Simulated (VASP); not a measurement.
# Co (P6_3/mmc) in VASP: notebook

Co is run at these levels: PBE; tasks: single point.

All numbers are computed with VASP 6.6.1; they aren't measurements. Logs are shortened: lines on timing, memory, paths and dates and some standing lists are left out, and cuts for length are marked.

## Step 1: The cell of the first run

It takes space group P6_3/mmc (No. 194, hexagonal). The conventional cell has a = 2.540 Å, b = 2.540 Å, c = 4.123 Å, α = 90.00°, β = 90.00°, γ = 120.00°. Within 3.3 Å of Co (site symmetry -6m2) lie 12 Co at 2.53 to 2.54 Å.

## Step 2: Single point, PBE, collinear spin, ferromagnetic start (11.52 Å³/atom)

Input file INCAR:

```
SYSTEM = Co
ALGO     = Normal         ! electronic algorithm
EDIFF    = 1E-7           ! SCF threshold, eV
ENCUT    = 520            ! plane-wave cutoff, eV
GGA      = PE             ! functional
ISIF     = 2              ! what is computed and relaxed
ISMEAR   = -1             ! smearing method
ISPIN    = 2              ! spin polarisation
LASPH    = .True.         ! aspherical terms in the spheres
LCHARG   = .True.         ! write CHGCAR
LELF     = .True.         ! ELF
LMAXMIX  = 4              ! l up to which the mixer works
LORBIT   = 11             ! projections on sites
LREAL    = .False.        ! projectors in reciprocal space
LVHAR    = .True.       
LWAVE    = .False.        ! write WAVECAR
MAGMOM   = 2 2            ! initial moments
NBANDS   = 20             ! bands
NELM     = 150            ! most SCF steps
PREC     = Accurate       ! precision mode
SIGMA    = 0.08           ! smearing width, eV
```

Input file KPOINTS:

```
k-points
0
Gamma
  15 15 8
  0 0 0
```

Input file POSCAR:

```
Co
1.0
    2.5403958891      0.0000000000      0.0000000000
   -1.2701979446      2.2000473756      0.0000000000
    0.0000000000      0.0000000000      4.1234574576
Co
2
Direct
    0.3333333333      0.6666666667      0.2500000000
    0.6666666667      0.3333333333      0.7500000000
```

Potentials or basis: VASP PAW PBE potentials, release 64 (Co).

The run is started by

```
$ cat potpaw_PBE.64/Co/POTCAR > POTCAR
$ mpirun -np 1 vasp_std > vasp.out
```

OUTCAR:

```text
SYSTEM = Co
   EDIFF = 1E-7
   ENCUT = 520
   GGA = PE
   ISIF = 2
   ISMEAR = -1
   ISPIN = 2
   LASPH = .True.
   LORBIT = 11
   LREAL = .False.
   NELM = 150
   PREC = Accurate

 ion  position               nearest neighbor table
   1  0.333  0.667  0.250-   2 2.53   2 2.53   2 2.53   2 2.53   2 2.53   2 2.53
   2  0.667  0.333  0.750-   1 2.53   1 2.53   1 2.53   1 2.53   1 2.53   1 2.53

  LATTYP: Found a hexagonal cell.
 ALAT       =     2.5403958891
 C/A-ratio  =     1.6231554599

  Lattice vectors:

 A1 = (   2.5403958891,   0.0000000000,   0.0000000000)
 A2 = (  -1.2701979446,   2.2000473756,   0.0000000000)
 A3 = (   0.0000000000,   0.0000000000,   4.1234574576)

Analysis of symmetry for initial positions (statically):
=====================================================================
 Subroutine PRICEL returns:
 Original cell was already a primitive cell.

 Routine SETGRP: Setting up the symmetry group for a
 hexagonal supercell.

 Subroutine GETGRP returns: Found 24 space group operations
 (whereof 12 operations were pure point group operations)
 out of a pool of 24 trial point group operations.

The static configuration has the point symmetry D_3d.
 The point group associated with its full space group is D_6h.

Analysis of symmetry for dynamics (positions and initial velocities):
=====================================================================
 Subroutine PRICEL returns:
 Original cell was already a primitive cell.

 Routine SETGRP: Setting up the symmetry group for a
 hexagonal supercell.

 Subroutine GETGRP returns: Found 24 space group operations
 (whereof 12 operations were pure point group operations)
 out of a pool of 24 trial point group operations.

The dynamic configuration has the point symmetry D_3d.
 The point group associated with its full space group is D_6h.

Analysis of structural, dynamic, and magnetic symmetry:
=====================================================================
 Subroutine PRICEL returns:
 Original cell was already a primitive cell.

 Routine SETGRP: Setting up the symmetry group for a
 hexagonal supercell.

 Subroutine GETGRP returns: Found 24 space group operations
 (whereof 12 operations were pure point group operations)
 out of a pool of 24 trial point group operations.

The overall configuration has the point symmetry D_3d.
 The point group associated with its full space group is D_6h.

 Subroutine INISYM returns: Found 24 space group operations
 (whereof 12 operations are pure point group operations),
 and found     1 'primitive' translations

----------------------------------------------------------------------------------------

                                     Primitive cell

  volume of cell :      23.0460

  direct lattice vectors                    reciprocal lattice vectors
     2.540395889  0.000000000  0.000000000     0.393639434  0.227267833  0.000000000
    -1.270197945  2.200047376  0.000000000     0.000000000  0.454535666  0.000000000
     0.000000000  0.000000000  4.123457458     0.000000000  0.000000000  0.242514931

  length of vectors
     2.540395889  2.540395889  4.123457458     0.454535666  0.454535666  0.242514931

  position of ions in fractional coordinates (direct lattice)
     0.333333333  0.666666667  0.250000000
     0.666666667  0.333333333  0.750000000

  ion indices of the primitive-cell ions
   primitive index   ion index
                 1           1
                 2           2

----------------------------------------------------------------------------------------

 KPOINTS: k-points

Automatic generation of k-mesh.
 Grid dimensions read from file:
 generate k-points for:   15   15    8

 Generating k-lattice:

  Cartesian coordinates                     Fractional coordinates (reciprocal lattice)
     0.026242629  0.015151189  0.000000000     0.066666667  0.000000000  0.000000000
     0.000000000  0.030302378  0.000000000     0.000000000  0.066666667  0.000000000
     0.000000000  0.000000000  0.030314366     0.000000000  0.000000000  0.125000000

  Length of vectors
     0.030302378  0.030302378  0.030314366

  Shift w.r.t. Gamma in fractional coordinates (k-lattice)
     0.000000000  0.000000000  0.000000000

 Subroutine IBZKPT returns following result:
 ===========================================

 Found    135 irreducible k-points:

 Following reciprocal coordinates:
            Coordinates               Weight
  0.000000  0.000000  0.000000      1.000000
  0.066667  0.000000  0.000000      6.000000
  0.133333  0.000000  0.000000      6.000000
  0.200000  0.000000  0.000000      6.000000
  0.266667  0.000000  0.000000      6.000000
  0.333333  0.000000  0.000000      6.000000
[... 16 lines left out ...]
  0.333333  0.200000  0.000000     12.000000
  0.400000  0.200000  0.000000      6.000000
 [... further k-points ...]
   k-points           NKPTS =    135   k-points in BZ     NKDIM =    135   number of bands    NBANDS=     20
[... 58 lines left out ...]
  ---------------------------------------------------
  ext. energy  EPLUGINS =         0.00000000
  ---------------------------------------------------
  free energy    TOTEN  =       -14.04008283 eV

  energy without entropy =      -14.00096873  energy(sigma->0) =      -14.02052578

 E-fermi :   9.4379     XC(G=0): -13.0536

 val. band max:        9.4250606610   @ k =   0.2000   0.1333   0.1250
 cond. band min:       9.4408516406   @ k =   0.4000   0.0667   0.3750
 fundamental gap:      0.0157909796
 Fermi energy:         9.4378626793

 spin component 1

 k-point     1 :       0.0000    0.0000    0.0000
  band No.  band energies     occupation
      1       0.8726      1.00000
      2       4.5679      1.00000
      3       6.8791      1.00000
      4       6.9151      1.00000
      5       6.9151      1.00000
      6       7.1921      1.00000
[... 12 lines left out ...]
     19      34.3627      0.00000
     20      34.3627      0.00000

 k-point     2 :       0.0667    0.0000    0.0000
  band No.  band energies     occupation
      1       1.0221      1.00000
      2       4.6570      1.00000
      3       6.7427      1.00000
      4       6.9817      1.00000
      5       7.0336      1.00000
      6       7.1608      1.00000
[... 12 lines left out ...]
     19      36.0452      0.00000
     20      36.6526      0.00000
[... 465 lines left out ...]
      3       5.4612      1.00000
      4       6.2092      1.00000
      5       6.6183      1.00000
      6       6.9242      1.00000
[... 12 lines left out ...]
     19      28.0254      0.00000
     20      37.1693      0.00000

 k-point    24 :       0.4000    0.2000    0.0000
  band No.  band energies     occupation
      1       5.3235      1.00000
      2       5.4017      1.00000
      3       5.4133      1.00000
      4       6.3489      1.00000
      5       6.6416      1.00000
      6       6.8465      1.00000
[... 12 lines left out ...]
     19      27.8630      0.00000
     20      37.0909      0.00000

 [... further k-points ...]

 spin component 2

 k-point     1 :       0.0000    0.0000    0.0000
  band No.  band energies     occupation
      1       0.8546      1.00000
      2       5.5238      1.00000
      3       8.5375      0.99999
      4       8.5905      0.99997
      5       8.5905      0.99997
      6       8.9193      0.99847
[... 12 lines left out ...]
     19      34.6407      0.00000
     20      34.6407      0.00000

 k-point     2 :       0.0667    0.0000    0.0000
  band No.  band energies     occupation
      1       1.0045      1.00000
      2       5.6265      1.00000
      3       8.3786      1.00000
      4       8.6643      0.99994
      5       8.7200      0.99987
      6       8.8226      0.99954
[... 12 lines left out ...]
     19      36.3355      0.00000
     20      36.5089      0.00000
[... 465 lines left out ...]
      3       6.7146      1.00000
      4       7.2004      1.00000
      5       8.2119      1.00000
      6       8.4909      0.99999
[... 12 lines left out ...]
     19      28.3679      0.00000
     20      37.4307      0.00000

 k-point    24 :       0.4000    0.2000    0.0000
  band No.  band energies     occupation
      1       6.3495      1.00000
      2       6.6432      1.00000
      3       6.6493      1.00000
      4       7.2412      1.00000
      5       8.2505      1.00000
      6       8.3803      1.00000
[... 12 lines left out ...]
     19      28.2033      0.00000
     20      37.3567      0.00000

 [... further k-points ...]

------------------------ aborting loop because EDIFF is reached ----------------------------------------

  FORCE on cell =-STRESS in cart. coord.  units (eV):
  Direction    XX          YY          ZZ          XY          YZ          ZX
  --------------------------------------------------------------------------------------
  -------------------------------------------------------------------------------------
  Total       -1.6019220     -1.6019220     -1.6681183      0.0000000     -0.0000000      0.0000000
  in kB     -111.3671186   -111.3671186   -115.9691513      0.0000000     -0.0000000      0.0000000
  external PRESSURE =    -112.9011295 kB  Pullay stress =       0.0000000 kB

 VOLUME and BASIS-vectors are now :
 -----------------------------------------------------------------------------
  energy-cutoff  :      520.00
  volume of cell :       23.05
      direct lattice vectors                 reciprocal lattice vectors
     2.540395889  0.000000000  0.000000000     0.393639434  0.227267833  0.000000000
    -1.270197945  2.200047376  0.000000000     0.000000000  0.454535666  0.000000000
     0.000000000  0.000000000  4.123457458     0.000000000  0.000000000  0.242514931

 POSITION                                       TOTAL-FORCE (eV/Angst)
 -----------------------------------------------------------------------------------
     -0.00000      1.46670      1.03086         0.000000     -0.000000      0.000000
      1.27020      0.73335      3.09259        -0.000000      0.000000      0.000000
 -----------------------------------------------------------------------------------
    total drift:                               -0.000000      0.000000     -0.000000

  FREE ENERGIE OF THE ION-ELECTRON SYSTEM (eV)
  ---------------------------------------------------
  free  energy   TOTEN  =       -14.0400828262 eV

  energy  without entropy=      -14.0009687332  energy(sigma->0) =      -14.02052578

 total charge

# of ion       s       p       d       tot
------------------------------------------
    1        0.465   0.471   7.226   8.162
    2        0.465   0.471   7.226   8.162
--------------------------------------------------
tot          0.929   0.942  14.453  16.324

 magnetization (x)

# of ion       s       p       d       tot
------------------------------------------
    1       -0.014  -0.053   1.747   1.680
    2       -0.014  -0.053   1.747   1.680
--------------------------------------------------
tot         -0.028  -0.105   3.494   3.361
```

Run time: 2.5 min. Hardware: 1 thread of Oxide Virtual Turin-like, shared host; peak memory 0.17 GiB.

Results:

```yaml
Free_energy: -14.0401 eV
Pressure: -11.3 GPa
Net_moment: 3.30 μB per cell
Site_moments: Co +1.68 μB
Valence_electrons_inside_the_program's_atomic_spheres: Co 8.16
```

Stress tensor (GPa, compression positive):
```
-11.14   0.00   0.00
  0.00 -11.14   0.00
  0.00   0.00 -11.60
```

Caveat: the cell stands under tension.

## Step 3: Single point, PBE, collinear spin, ferromagnetic start (11.52 Å³/atom)

Input file INCAR:

```
  PREC = Accurate
  ENCUT = 520
  EDIFF = 1E-6
  ISMEAR = -1
  SIGMA = 0.08
  LREAL = F
  LASPH = T
  NELM = 150
  ALGO = Normal
  ISIF = 2
  LWAVE = F
  LCHARG = T
  ISPIN = 2
  MAGMOM = 2 2
  LORBIT = 11
  LMAXMIX = 4
  GGA = PE
  LELF = T
  LVHAR = T
  NBANDS = 20
```

Input file KPOINTS:

```
Automatic mesh
0
Gamma
  15 15 8
```

POSCAR is that of step 2.

Potentials or basis: VASP PAW PBE potentials, release 64 (Co).

The run is started by

```
$ cat potpaw_PBE.64/Co/POTCAR > POTCAR
$ mpirun -np 1 vasp_std > vasp.out
```

Run time: 2.1 min. Hardware: 1 thread of Oxide Virtual Turin-like, shared host; peak memory 0.17 GiB.

It converged, with:

```
Free energy                                           : -14.0401 eV
Pressure                                              : -11.3 GPa
Net moment                                            : 3.30 μB per cell
Site moments                                          : Co +1.68 μB
Valence electrons inside the program's atomic spheres : Co 8.16
```

Stress tensor (GPa, compression positive):
```
-11.17   0.00   0.00
  0.00 -11.17   0.00
  0.00   0.00 -11.63
```

Levels at points of the mesh, in eV from the Fermi level:
Spin up:
| k point | band 7 | band 8 | band 9 | band 10 | band 11 | band 12 | band 13 | band 14 | band 15 | band 16 |
| --- | --- | --- | --- | --- | --- | --- | --- | --- | --- | --- |
| (0.00, 0.00, 0.00) | -2.25 | -1.93 | -1.93 | -0.94 | -0.94 | -0.08 | 5.77 | 21.50 | 23.52 | 23.52 |
| (0.00, 0.00, 0.50) | -2.58 | -2.58 | -1.22 | -1.22 | -1.22 | -1.22 | 14.24 | 14.24 | 22.19 | 22.19 |
Spin down:
```csv
k point,band 3,band 4,band 5,band 6,band 7,band 8,band 9,band 10,band 11,band 12
"(0.00, 0.00, 0.00)",-0.90,-0.85,-0.85,-0.52,-0.52,-0.17,-0.11,-0.11,0.99,0.99
"(0.00, 0.00, 0.50)",-1.41,-1.41,-0.90,-0.90,-0.90,-0.90,0.68,0.68,0.68,0.68
```

Caveat: the cell stands under tension.

## Step 4: Single point, PBE, collinear spin, ferromagnetic start (12.19 Å³/atom)

This run uses another cell than the first one, of 12.19 Å³/atom.

Input file INCAR:

```
SYSTEM = Co
  PREC = Accurate
  ENCUT = 520
  EDIFF = 1E-6
  ISMEAR = -1
  SIGMA = 0.08
  LREAL = .False.
  LASPH = .True.
  NELM = 150
  ALGO = Normal
  ISIF = 2
  LWAVE = .False.
  LCHARG = .False.
  ISPIN = 2
  MAGMOM = 2 2
  LORBIT = 11
  LMAXMIX = 4
  GGA = PE
  NBANDS = 20
```

Input file KPOINTS:

```
Automatic mesh
0
Gamma
  15 15 8
  0 0 0
```

Input file POSCAR:

```
Co
1.0
    2.5883391615      0.0000000000      0.0000000000
   -1.2941695808      2.2415674674      0.0000000000
    0.0000000000      0.0000000000      4.2012768419
Co
2
Direct
    0.3333333333      0.6666666667      0.2500000000
    0.6666666667      0.3333333333      0.7500000000
```

The run is started by

```
$ cat potpaw_PBE.64/Co/POTCAR > POTCAR
$ mpirun -np 1 vasp_std > vasp.out
```

Wall time 2.3 min (1 thread of Oxide Virtual Turin-like, shared host); peak memory 0.17 GiB.

It converged, with:

| Item | Value |
| --- | --- |
| Free energy | -13.9125 eV |
| Pressure | -19.0 GPa |
| Net moment | 3.34 μB per cell |
| Site moments | Co +1.71 μB |
| Valence electrons inside the program's atomic spheres | Co 8.07 |

Levels at points of the mesh, in eV from the Fermi level:
Spin up:
| k point | band 8 | band 9 | band 10 | band 11 | band 12 | band 13 | band 14 | band 15 |
| --- | --- | --- | --- | --- | --- | --- | --- | --- |
| (0.00, 0.00, 0.00) | -1.93 | -1.93 | -1.03 | -1.03 | -0.05 | 5.31 | 21.01 | 22.53 |
| (0.00, 0.00, 0.50) | -2.53 | -1.28 | -1.28 | -1.28 | -1.28 | 13.63 | 13.63 | 21.67 |
Spin down:
| k point | band 5 | band 6 | band 7 | band 8 | band 9 | band 10 |
| --- | --- | --- | --- | --- | --- | --- |
| (0.00, 0.00, 0.00) | -0.77 | -0.47 | -0.47 | -0.16 | -0.09 | -0.09 |
| (0.00, 0.00, 0.50) | -0.82 | -0.82 | -0.82 | -0.82 | 0.64 | 0.64 |

Caveat: the cell stands under tension.

## Step 5: Single point, PBE, collinear spin, ferromagnetic start (13.85 Å³/atom)

This run uses another cell than the first one, of 13.85 Å³/atom.

Input file INCAR:

```
SYSTEM = Co
PREC = Accurate ; ENCUT = 520
EDIFF = 1E-6 ; ISMEAR = -1
SIGMA = 0.08 ; LREAL = .False.
LASPH = .True. ; NELM = 150
ALGO = Normal ; ISIF = 2
LWAVE = .False. ; LCHARG = .False.
ISPIN = 2 ; MAGMOM = 2 2
LORBIT = 11 ; LMAXMIX = 4
GGA = PE ; NBANDS = 20
```

Input file KPOINTS:

```
regular mesh
0
Gamma
  15 15 8
  0 0 0
```

Input file POSCAR:

```
Co
1.0
    2.7010147709      0.0000000000      0.0000000000
   -1.3505073854      2.3391474075      0.0000000000
    0.0000000000      0.0000000000      4.3841668725
Co
2
Direct
    0.3333333333      0.6666666667      0.2500000000
    0.6666666667      0.3333333333      0.7500000000
```

The run is started by

```
$ cat potpaw_PBE.64/Co/POTCAR > POTCAR
$ mpirun -np 1 vasp_std > vasp.out
```

Wall time 2.9 min (1 thread of Oxide Virtual Turin-like, shared host); peak memory 0.19 GiB.

It converged, with:

- Free energy: -13.4004 eV
- Pressure: -28.6 GPa
- Net moment: 3.52 μB per cell
- Site moments: Co +1.83 μB
- Valence electrons inside the program's atomic spheres: Co 7.90

Stress tensor (GPa, compression positive):
```
-28.57   0.00   0.00
  0.00 -28.57   0.00
  0.00   0.00 -28.67
```

Levels at points of the mesh, in eV from the Fermi level:
Spin up:
```tsv
k point	band 9	band 10	band 11	band 12	band 13	band 14
(0.00, 0.00, 0.00)	-1.97	-1.23	-1.23	0.04	4.36	19.91
(0.00, 0.00, 0.50)	-1.44	-1.44	-1.44	-1.44	12.33	12.33
```
Spin down:
```csv
k point,band 3,band 4,band 5,band 6,band 7,band 8,band 9,band 10,band 11,band 12
"(0.00, 0.00, 0.00)",-0.66,-0.60,-0.60,-0.35,-0.35,-0.09,-0.03,-0.03,0.82,0.82
"(0.00, 0.00, 0.50)",-1.05,-1.05,-0.65,-0.65,-0.65,-0.65,0.57,0.57,0.57,0.57
```

Caveat: the cell stands under tension.

## Step 6: Summary

```csv
cell,gap on the mesh (eV),pressure (GPa),moment (μB)
"a = 2.540, b = 2.540, c = 4.123 Å, angles 90.0, 90.0, 120.0°, 2 atoms",none,-11.3,3.30
"a = 2.588, b = 2.588, c = 4.201 Å, angles 90.0, 90.0, 120.0°, 2 atoms",none,-19.0,3.34
"a = 2.701, b = 2.701, c = 4.384 Å, angles 90.0, 90.0, 120.0°, 2 atoms",none,-28.6,3.52
```

Alike in all rows: task single point; level PBE; potentials or basis VASP PAW PBE potentials, release 64 (Co); spin collinear, ferromagnetic start; k mesh 15 × 15 × 8; cutoff (eV) 520; smearing fermi-dirac 0.08 eV.

Caveats: the cell stands under tension.

Total energies depend on the potentials used, so only differences within one code and one set of settings carry meaning.
